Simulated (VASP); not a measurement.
# Si5H2F in VASP: a series of runs

Runs on Si5H2F. Level: PBE. Tasks: single point.

All numbers are computed with VASP 6.6.1; they aren't measurements. Logs are shortened: lines on timing, memory, paths and dates and some standing lists are left out, and cuts for length are marked.

## (1) The cell of the first run

The cell holds a slab with vacuum, 32 atoms: a = 7.679 Å, b = 7.679 Å, c = 18.798 Å, α = 90.00°, β = 90.00°, γ = 90.00°.

## (2) Single point, PBE

INCAR reads:

```
  ALGO = Normal
  EDIFF = 1E-6
  ENCUT = 520
  GGA = PE
  GGA_COMPAT = F
  ISIF = 2
  ISMEAR = 0
  LASPH = T
  LCHARG = F
  LREAL = Auto
  LWAVE = F
  NBANDS = 80
  NELM = 120
  NELMDL = -8
  PREC = Accurate
  SIGMA = 0.05
```

KPOINTS reads:

```
k-points
0
Gamma
  2 2 1
```

POSCAR reads:

```
Si5H2F
1.0
    7.6791800000      0.0000000000      0.0000000000
    0.0000000000      7.6791800000      0.0000000000
    0.0000000000      0.0000000000     18.7980200000
H Si F
8 20 4
Direct
    0.4093920184      0.0000000000      0.0531970920
    0.0906079816      0.0000000000      0.0531970920
    0.9093920184      0.0000000000      0.0531970920
    0.5906079816      0.0000000000      0.0531970920
    0.4093920184      0.5000000000      0.0531970920
    0.0906079816      0.5000000000      0.0531970920
    0.9093920184      0.5000000000      0.0531970920
    0.5906079816      0.5000000000      0.0531970920
    0.2500000000      0.0000000000      0.0992391752
    0.7500000000      0.0000000000      0.0992391752
    0.2500000000      0.5000000000      0.0992391752
    0.7500000000      0.5000000000      0.0992391752
    0.2365325464      0.2501354311      0.1710936045
    0.7406954909      0.2481284460      0.1704769970
    0.2641076261      0.7525651176      0.1713563450
    0.7553098117      0.7503417032      0.1722656429
   -0.0149613631      0.2416876542      0.2456521485
    0.4885069760      0.2551907886      0.2427826973
    0.0134278660      0.7536639329      0.2411578985
    0.5108479030      0.7715789967      0.2487444954
    0.0193824080     -0.0111359546      0.3219904011
    0.5725582679      0.0226478608      0.3238937931
   -0.0030590506      0.5021116838      0.3134163066
    0.4954353199      0.5092063215      0.3133703443
    0.2910913665      0.1115526658      0.3496042136
    0.8862632469      0.2061483127      0.4084967991
    0.2487356723      0.4125963970      0.3750432758
    0.7436208033      0.4708957206      0.3835528423
    0.9440488438     -0.1341037715      0.3872853630
    0.2512631557      0.4615596978      0.4600664857
    0.7349227391      0.5992044724      0.4528541836
    0.8763090590      0.1704907295      0.4929538856
```

Potentials or basis: VASP PAW PBE potentials, release 64 (H, Si, F).

Launch:

```bash
$ cat potpaw_PBE.64/H/POTCAR potpaw_PBE.64/Si/POTCAR potpaw_PBE.64/F/POTCAR > POTCAR
$ mpirun -np 1 vasp_std > vasp.out
```

OUTCAR:

```text
EDIFF = 1E-6
   ENCUT = 520
   GGA = PE
   ISIF = 2
   ISMEAR = 0
   LASPH = T
   LREAL = Auto
   NELM = 120
   NELMDL = -8
   PREC = Accurate

 ion  position               nearest neighbor table
   1  0.409  0.000  0.053-   9 1.50
   2  0.091  0.000  0.053-   9 1.50
   3  0.909  0.000  0.053-  10 1.50
   4  0.591  0.000  0.053-  10 1.50
   5  0.409  0.500  0.053-  11 1.50
   6  0.091  0.500  0.053-  11 1.50
   7  0.909  0.500  0.053-  12 1.50
   8  0.591  0.500  0.053-  12 1.50
   9  0.250  0.000  0.099-   1 1.50   2 1.50  15 2.34  13 2.35
  10  0.750  0.000  0.099-   3 1.50   4 1.50  14 2.33  16 2.36
  11  0.250  0.500  0.099-   5 1.50   6 1.50  13 2.35  15 2.37
  12  0.750  0.500  0.099-   7 1.50   8 1.50  14 2.35  16 2.36
  13  0.237  0.250  0.171-  11 2.35   9 2.35  18 2.36  17 2.39
  14  0.741  0.248  0.170-  10 2.33  17 2.35  12 2.35  18 2.37
  15  0.264  0.753  0.171-  19 2.33   9 2.34  11 2.37  20 2.39
  16  0.755  0.750  0.172-  10 2.36  12 2.36  19 2.37  20 2.37
  17  0.985  0.242  0.246-  14 2.35  23 2.37  13 2.39  21 2.43
  18  0.489  0.255  0.243-  13 2.36  24 2.36  14 2.37  22 2.44  25 2.75
  19  0.013  0.754  0.241-  15 2.33  21 2.36  23 2.36  16 2.37
  20  0.511  0.772  0.249-  24 2.36  16 2.37  15 2.39  22 2.44
  21  0.019  0.989  0.322-  29 1.65  25 2.35  19 2.36  17 2.43  26 2.54
  22  0.573  0.023  0.324-  25 2.32  18 2.44  20 2.44
  23  0.997  0.502  0.313-  27 2.36  28 2.36  19 2.36  17 2.37  26 3.01
  24  0.495  0.509  0.313-  28 2.34  27 2.34  20 2.36  18 2.36
  25  0.291  0.112  0.350-  22 2.32  21 2.35  27 2.38  18 2.75
  26  0.886  0.206  0.408-  32 1.61  28 2.36  21 2.54  23 3.01
  27  0.249  0.413  0.375-  30 1.64  24 2.34  23 2.36  25 2.38
  28  0.744  0.471  0.384-  31 1.63  24 2.34  26 2.36  23 2.36
  29  0.944  0.866  0.387-  21 1.65
  30  0.251  0.462  0.460-  27 1.64
  31  0.735  0.599  0.453-  28 1.63
  32  0.876  0.170  0.493-  26 1.61

  LATTYP: Found a simple tetragonal cell.
 ALAT       =     7.6791800000
 C/A-ratio  =     2.4479202206

  Lattice vectors:

 A1 = (   7.6791800000,   0.0000000000,   0.0000000000)
 A2 = (   0.0000000000,   7.6791800000,   0.0000000000)
 A3 = (   0.0000000000,   0.0000000000,  18.7980200000)

Analysis of symmetry for initial positions (statically):
=====================================================================
 Subroutine PRICEL returns:
 Original cell was already a primitive cell.

 Routine SETGRP: Setting up the symmetry group for a
 simple tetragonal supercell.

 Subroutine GETGRP returns: Found  1 space group operations
 (whereof  1 operations were pure point group operations)
 out of a pool of 16 trial point group operations.

The static configuration has the point symmetry C_1 .

Analysis of symmetry for dynamics (positions and initial velocities):
=====================================================================
 Subroutine PRICEL returns:
 Original cell was already a primitive cell.

 Routine SETGRP: Setting up the symmetry group for a
 simple tetragonal supercell.

 Subroutine GETGRP returns: Found  1 space group operations
 (whereof  1 operations were pure point group operations)
 out of a pool of 16 trial point group operations.

The dynamic configuration has the point symmetry C_1 .

 Subroutine INISYM returns: Found  1 space group operations
 (whereof  1 operations are pure point group operations),
 and found     1 'primitive' translations

----------------------------------------------------------------------------------------

                                     Primitive cell

  volume of cell :    1108.5156

  direct lattice vectors                    reciprocal lattice vectors
     7.679180000  0.000000000  0.000000000     0.130222237  0.000000000  0.000000000
     0.000000000  7.679180000  0.000000000     0.000000000  0.130222237  0.000000000
     0.000000000  0.000000000 18.798020000     0.000000000  0.000000000  0.053197092

  length of vectors
     7.679180000  7.679180000 18.798020000     0.130222237  0.130222237  0.053197092

  position of ions in fractional coordinates (direct lattice)
     0.409392018  0.000000000  0.053197092
     0.090607982  0.000000000  0.053197092
     0.909392018  0.000000000  0.053197092
     0.590607982  0.000000000  0.053197092
     0.409392018  0.500000000  0.053197092
     0.090607982  0.500000000  0.053197092
[... 24 lines left out ...]
     0.734922739  0.599204472  0.452854184
     0.876309059  0.170490730  0.492953886

  ion indices of the primitive-cell ions
   primitive index   ion index
                 1           1
                 2           2
                 3           3
                 4           4
                 5           5
                 6           6
[... 24 lines left out ...]
                31          31
                32          32

----------------------------------------------------------------------------------------

 KPOINTS: k-points

Automatic generation of k-mesh.
 Grid dimensions read from file:
 generate k-points for:    2    2    1

 Generating k-lattice:

  Cartesian coordinates                     Fractional coordinates (reciprocal lattice)
     0.065111119  0.000000000  0.000000000     0.500000000  0.000000000  0.000000000
     0.000000000  0.065111119  0.000000000     0.000000000  0.500000000  0.000000000
     0.000000000  0.000000000  0.053197092     0.000000000  0.000000000  1.000000000

  Length of vectors
     0.065111119  0.065111119  0.053197092

  Shift w.r.t. Gamma in fractional coordinates (k-lattice)
     0.000000000  0.000000000  0.000000000

 Subroutine IBZKPT returns following result:
 ===========================================

 Found      4 irreducible k-points:

 Following reciprocal coordinates:
            Coordinates               Weight
  0.000000  0.000000  0.000000      1.000000
  0.500000  0.000000  0.000000      1.000000
  0.000000  0.500000  0.000000      1.000000
  0.500000  0.500000  0.000000      1.000000
   k-points           NKPTS =      4   k-points in BZ     NKDIM =      4   number of bands    NBANDS=     80
   number of dos      NEDOS =    301   number of ions     NIONS =     32
   total plane-waves  NPLWV = 504000
   dimension x,y,z NGX =    60 NGY =   60 NGZ =  140
   dimension x,y,z NGXF=   120 NGYF=  120 NGZF=  280
   ions per type =               8  20   4
   NGX,Y,Z   is equivalent  to a cutoff of  12.99, 12.99, 12.38 a.u.
   NGXF,Y,Z  is equivalent  to a cutoff of  25.98, 25.98, 24.76 a.u.
 SYSTEM =  unknown system
   PREC   = accura    normal or accurate (medium, high low for compatibility)
   ISTART =      0    job   : 0-new  1-cont  2-samecut
   ICHARG =      2    charge: 1-file 2-atom 10-const
   ISPIN  =      1    spin polarized calculation?
   LNONCOLLINEAR =      F non collinear calculations
   LSORBIT =      F    spin-orbit coupling
   LASPH  =      T    aspherical Exc in radial PAW
   ENCUT  =  520.0 eV  38.22 Ry    6.18 a.u.  14.28 14.28 34.95*2*pi/ulx,y,z
   NELM   =    120;   NELMIN=  2; NELMDL= -8     # of ELM steps
   EDIFF  = 0.1E-05   stopping-criterion for ELM
   LREAL  =      T    real-space projection
   EDIFFG = 0.1E-04   stopping-criterion for IOM
   NSW    =      0    number of steps for IOM
[... 5 lines left out ...]
   TEBEG  =    0.0;   TEEND  =   0.0 temperature during run
   PSTRESS=    0.0 pullay stress
   NELECT =     116.0000    total number of electrons
   NUPDOWN=      -1.0000    fix difference up-down
   EMIN   =  10.00;   EMAX   =-10.00  energy-range for DOS
   EFERMI =   0.00;   METHOD = LEGACY
   ISMEAR =     0;   SIGMA  =   0.05  broadening in eV -4-tet -1-fermi 0-gaus
   EFERMI_NEDOS =   21; number of points for ismear=-14 and -15
   IALGO  =     38    algorithm
   IMIX   =      4    mixing-type and parameters
     AMIX     =   0.40;   BMIX     =  1.00
     AMIX_MAG =   1.60;   BMIX_MAG =  1.00
  volume/ion in A,a.u.               =      34.64       233.77
  Fermi-wavevector in a.u.,A,eV,Ry     =   0.771460  1.457849  8.097520  0.595151
  Thomas-Fermi vector in A             =   1.872883
   LORBIT       =      0    0 simple, 1 ext, 2 COOP (PROOUT), +10 PAW based schemes
   GGA     = PE    functional components
   LHFCALC =     F    Hartree Fock is set to
   AEXX    =    0.0000 exact exchange contribution
   IVDW    =     0    specifies the selected vdW correction
   LEPSILON=     F    determine dielectric tensor
   LRPA    =     F    only Hartree local field effects (RPA)
 non-spin polarized calculation
 Gauss-broadening in eV      SIGMA  =   0.05
  energy-cutoff  :      520.00
  volume of cell :     1108.52
 maximum number of plane-waves:     29853
 NGX is ok and might be reduce to    60
   NGX = 29   NGY = 29   NGZ = 69

 number of electron     116.0000007 magnetization

 Free energy of the ion-electron system (eV)
  ---------------------------------------------------
  ext. energy  EPLUGINS =         0.00000000
  ---------------------------------------------------
  free energy    TOTEN  =      -150.33545995 eV

  energy without entropy =     -150.33545995  energy(sigma->0) =     -150.33545995

 E-fermi :  -0.9356     XC(G=0):  -4.6690

 val. band max:       -1.1801190612   @ k =   0.5000   0.0000   0.0000
 cond. band min:      -0.3659228645   @ k =   0.0000   0.0000   0.0000
 fundamental gap:      0.8141961967
 Fermi energy:        -0.9355595512

 k-point     1 :       0.0000    0.0000    0.0000
  band No.  band energies     occupation
      1     -25.8931      2.00000
      2     -25.6117      2.00000
      3     -25.4506      2.00000
      4     -25.4415      2.00000
      5     -12.5060      2.00000
      6     -11.4159      2.00000
[... 62 lines left out ...]
     69       1.6415      0.00000
     70       1.8889      0.00000

 k-point     2 :       0.5000    0.0000    0.0000
  band No.  band energies     occupation
      1     -25.8931      2.00000
      2     -25.6117      2.00000
      3     -25.4483      2.00000
      4     -25.4439      2.00000
      5     -12.1066      2.00000
      6     -11.8647      2.00000
[... 62 lines left out ...]
     69       1.9001      0.00000
     70       2.1822      0.00000

 k-point     3 :       0.0000    0.5000    0.0000
  band No.  band energies     occupation
      1     -25.8926      2.00000
      2     -25.6129      2.00000
      3     -25.4503      2.00000
      4     -25.4411      2.00000
      5     -12.2679      2.00000
      6     -11.6590      2.00000
[... 62 lines left out ...]
     69       1.9977      0.00000
     70       2.0721      0.00000

 k-point     4 :       0.5000    0.5000    0.0000
  band No.  band energies     occupation
      1     -25.8926      2.00000
      2     -25.6129      2.00000
      3     -25.4482      2.00000
      4     -25.4432      2.00000
      5     -11.9067      2.00000
      6     -11.5722      2.00000
[... 62 lines left out ...]
     69       2.4772      0.00000
     70       2.6296      0.00000
 [bands above 70 left out]

------------------------ aborting loop because EDIFF is reached ----------------------------------------

  FORCE on cell =-STRESS in cart. coord.  units (eV):
  Direction    XX          YY          ZZ          XY          YZ          ZX
  --------------------------------------------------------------------------------------
  -------------------------------------------------------------------------------------
  Total       13.2756945      3.8698492      0.2735292     -0.8371745     -2.4287507     -1.2853710
  in kB       19.1878374      5.5932319      0.3953416     -1.2099984     -3.5103606     -1.8577928
  external PRESSURE =       8.3921369 kB  Pullay stress =       0.0000000 kB

 VOLUME and BASIS-vectors are now :
 -----------------------------------------------------------------------------
  energy-cutoff  :      520.00
  volume of cell :     1108.52
      direct lattice vectors                 reciprocal lattice vectors
     7.679180000  0.000000000  0.000000000     0.130222237  0.000000000  0.000000000
     0.000000000  7.679180000  0.000000000     0.000000000  0.130222237  0.000000000
     0.000000000  0.000000000 18.798020000     0.000000000  0.000000000  0.053197092

 POSITION                                       TOTAL-FORCE (eV/Angst)
 -----------------------------------------------------------------------------------
      3.14379      0.00000      1.00000        -0.608052      0.112381     -0.023319
      0.69580      0.00000      1.00000         0.601489     -0.079495     -0.010004
      6.98338      0.00000      1.00000        -0.587973      0.075127      0.011452
      4.53539      0.00000      1.00000         0.619399     -0.085458     -0.032098
      3.14379      3.83959      1.00000        -0.621412     -0.107363     -0.029049
      0.69580      3.83959      1.00000         0.590866      0.168993      0.022634
[... 24 lines left out ...]
      5.64360      4.60140      8.51276        -0.006633     -0.200078     -0.072664
      6.72933      1.30923      9.26656        -0.034600     -0.242446      0.257041
 -----------------------------------------------------------------------------------
    total drift:                               -0.000645      0.003525      0.018513

  FREE ENERGIE OF THE ION-ELECTRON SYSTEM (eV)
  ---------------------------------------------------
  free  energy   TOTEN  =      -150.3354599517 eV

  energy  without entropy=     -150.3354599517  energy(sigma->0) =     -150.33545995
```

Wall time 36 min (1 thread of Intel Xeon 8259CL, shared host); peak memory 1.1 GiB.

What came out:

```yaml
Free_energy: -150.3355 eV
Largest_force: 0.855 eV/Å
Band_gap_on_the_k_mesh: 0.81 eV (least direct gap 0.89 eV)
```

Forces on the atoms (eV/Å):
```
H   -0.608  0.112 -0.023
H    0.601 -0.079 -0.010
H   -0.588  0.075  0.011
H    0.619 -0.085 -0.032
H   -0.621 -0.107 -0.029
H    0.591  0.169  0.023
H   -0.599 -0.050  0.018
H    0.612  0.057 -0.013
Si   0.056  0.074 -0.051
Si  -0.088 -0.191 -0.043
Si   0.210  0.048  0.083
Si  -0.104  0.075  0.125
Si  -0.080 -0.016 -0.015
Si   0.053 -0.014 -0.020
Si  -0.031  0.063  0.014
Si   0.031 -0.005 -0.014
Si   0.111  0.055 -0.179
Si   0.010  0.024  0.000
Si  -0.045 -0.034 -0.024
Si   0.067 -0.040 -0.011
Si   0.336  0.567 -0.307
Si   0.026  0.068  0.156
Si  -0.080  0.005  0.018
Si  -0.013  0.009  0.054
Si   0.029  0.004 -0.145
Si  -0.425 -0.071 -0.437
Si  -0.023  0.123  0.222
Si   0.228  0.164 -0.033
F   -0.216 -0.497  0.661
F   -0.015 -0.063 -0.184
F   -0.007 -0.200 -0.073
F   -0.035 -0.242  0.257
```

## (3) Single point, PBE

INCAR reads:

```
SYSTEM = Si5H2F
PREC = Accurate
ENCUT = 520
EDIFF = 1E-6
ISMEAR = 0
SIGMA = 0.05
LREAL = Auto
LASPH = .TRUE.
NELM = 120
ALGO = Normal
ISIF = 2
LWAVE = .FALSE.
LCHARG = .FALSE.
GGA = PE
NBANDS = 80
GGA_COMPAT = .FALSE.
NELMDL = -8
```

KPOINTS reads:

```
regular mesh
0
G
  2 2 1
  0 0 0
```

POSCAR reads:

```
Si5H2F
1.0
    7.6791800000      0.0000000000      0.0000000000
    0.0000000000      7.6791800000      0.0000000000
    0.0000000000      0.0000000000     18.7980200000
H Si F
8 20 4
Direct
    0.4093920184      0.0000000000      0.0531970920
    0.0906079816      0.0000000000      0.0531970920
    0.9093920184      0.0000000000      0.0531970920
    0.5906079816      0.0000000000      0.0531970920
    0.4093920184      0.5000000000      0.0531970920
    0.0906079816      0.5000000000      0.0531970920
    0.9093920184      0.5000000000      0.0531970920
    0.5906079816      0.5000000000      0.0531970920
    0.2500000000      0.0000000000      0.0992391752
    0.7500000000      0.0000000000      0.0992391752
    0.2500000000      0.5000000000      0.0992391752
    0.7500000000      0.5000000000      0.0992391752
    0.2396208970      0.2496683240      0.1696006813
    0.7395819606      0.2487644514      0.1690296106
    0.2489307452      0.7509347352      0.1737762275
    0.7490599257      0.7491384497      0.1727521835
   -0.0115066973      0.2491120146      0.2406246509
    0.4892578374      0.2483970945      0.2422945608
   -0.0027276350      0.7507636232      0.2474523913
    0.5009636446      0.7528712701      0.2475014922
   -0.0134772202      0.0049815215      0.3186124922
    0.5334619061      0.0032732662      0.3207039890
   -0.0047689988      0.4934650575      0.3167192609
    0.5020416242      0.4954904039      0.3168386351
    0.2615798822      0.1019267682      0.3501825192
    0.7695678445      0.1104093145      0.4075273885
    0.2499696582      0.4087713792      0.3770024183
    0.7489754114      0.4183720137      0.3842128054
    0.6212702398      0.0583162525      0.4671638822
    0.2469091752      0.4498330551      0.4614534403
    0.7465479387      0.5162079805      0.4609503022
    0.9330247500      0.1082534854      0.4654853543
```

Potentials or basis: VASP PAW PBE potentials, release 64 (H, Si, F).

Launch:

```bash
$ cat potpaw_PBE.64/H/POTCAR potpaw_PBE.64/Si/POTCAR potpaw_PBE.64/F/POTCAR > POTCAR
$ mpirun -np 1 vasp_std > vasp.out
```

It took 29 min on 1 thread of Intel Xeon 8259CL, shared host; peak memory 1.1 GiB.

The run converged. Its results:

- Free energy: -151.6919 eV
- Largest force: 0.652 eV/Å
- Band gap on the k mesh: 0.29 eV (least direct gap 0.37 eV)

Forces in eV/Å, atoms in the order of the input:
```
H   -0.610 -0.008  0.040
H    0.627 -0.069 -0.026
H   -0.589  0.012  0.037
H    0.645 -0.089 -0.032
H   -0.608  0.014  0.038
H    0.606  0.080 -0.025
H   -0.570 -0.042  0.034
H    0.642  0.077 -0.039
Si  -0.083 -0.186  0.044
Si  -0.128 -0.280 -0.057
Si  -0.060  0.210  0.125
Si  -0.179  0.158 -0.014
Si  -0.007  0.007  0.000
Si   0.003  0.006  0.003
Si   0.009 -0.007 -0.009
Si   0.004  0.003  0.000
Si  -0.011 -0.009  0.009
Si   0.001 -0.004  0.008
Si   0.010  0.001 -0.008
Si   0.002  0.019  0.002
Si   0.038  0.004 -0.008
Si   0.036  0.001  0.004
Si  -0.003  0.005 -0.007
Si  -0.003  0.006 -0.008
Si   0.017  0.013  0.004
Si   0.127  0.110 -0.211
Si   0.006 -0.035 -0.195
Si   0.006 -0.061 -0.157
F    0.050 -0.143  0.029
F    0.005  0.049  0.183
F   -0.006  0.136  0.152
F    0.023  0.023  0.086
```

Levels at points of the mesh, in eV from the valence-band top:
```tsv
k point	band 56	band 57	band 58	band 59	band 60	band 61
(0.00, 0.00, 0.00)	-0.88	-0.56	-0.11	0.29	1.11	1.45
(0.50, 0.00, 0.00)	-0.89	-0.74	-0.72	0.88	1.73	1.86
(0.00, 0.50, 0.00)	-1.09	-0.51	0.00	0.37	1.57	1.65
(0.50, 0.50, 0.00)	-1.15	-1.07	-0.91	1.03	1.98	2.01
```
